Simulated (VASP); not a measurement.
Here is a VASP 6.6.1 calculation.

The input INCAR:

```
SYSTEM = HfO2
PREC = Accurate
ENCUT = 600
EDIFF = 1E-6
ISMEAR = -1
SIGMA = 0.05
LREAL = .False.
LASPH = .True.
NELM = 60
ALGO = Normal
ISIF = 3
LWAVE = .False.
LCHARG = .False.
GGA = CA
IBRION = 2
NSW = 80
EDIFFG = -0.02
```

Contents of KPOINTS:

```
Automatic mesh
0
Gamma
  4 4 4
  0 0 0
```

Contents of POSCAR:

```
HfO2
1.0
    5.1180000000      0.0000000000      0.0000000000
    0.0000000000      5.1857000000      0.0000000000
   -0.8586630598      0.0000000000      5.2138671406
Hf O
4 8
Direct
    0.2755000000      0.4603000000      0.7080000000
    0.7245000000      0.9603000000      0.7920000000
    0.7245000000      0.5397000000      0.2920000000
    0.2755000000      0.0397000000      0.2080000000
    0.0742000000      0.1684000000      0.8467000000
    0.9258000000      0.6684000000      0.6533000000
    0.9258000000      0.8316000000      0.1533000000
    0.0742000000      0.3316000000      0.3467000000
    0.4487000000      0.7419000000      0.9801000000
    0.5513000000      0.2419000000      0.5199000000
    0.5513000000      0.2581000000      0.0199000000
    0.4487000000      0.7581000000      0.4801000000
```

Potentials or basis: VASP PAW LDA potentials, release 64 (Hf_pv, O).

Launch:

```bash
$ cat potpaw_LDA.64/Hf_pv/POTCAR potpaw_LDA.64/O/POTCAR > POTCAR
$ mpirun -np 1 vasp_std > vasp.out
```

(1) Estimate the relaxed volume.

(2) Predict the space group after relaxing (to 0.1 Å).

(3) Predict the band gap on the k mesh.

(4) Predict the relaxed cell.

## Answers

(1) 11.00 Å³/atom.

(2) P2_1/c (No. 14).

(3) 3.94 eV (least direct gap 4.05 eV).

(4) a = 5.030 Å, b = 5.125 Å, c = 5.190 Å, α = 90.00°, β = 99.54°, γ = 90.00°.

Caveat: spin-orbit coupling is left out, which moves the levels of the heavy elements.

Run time: the LDA cell relaxation behind this (12 atoms in its input) took 57 min on one MPI rank of Intel Xeon 8259CL. The host was shared, so the time is rough.
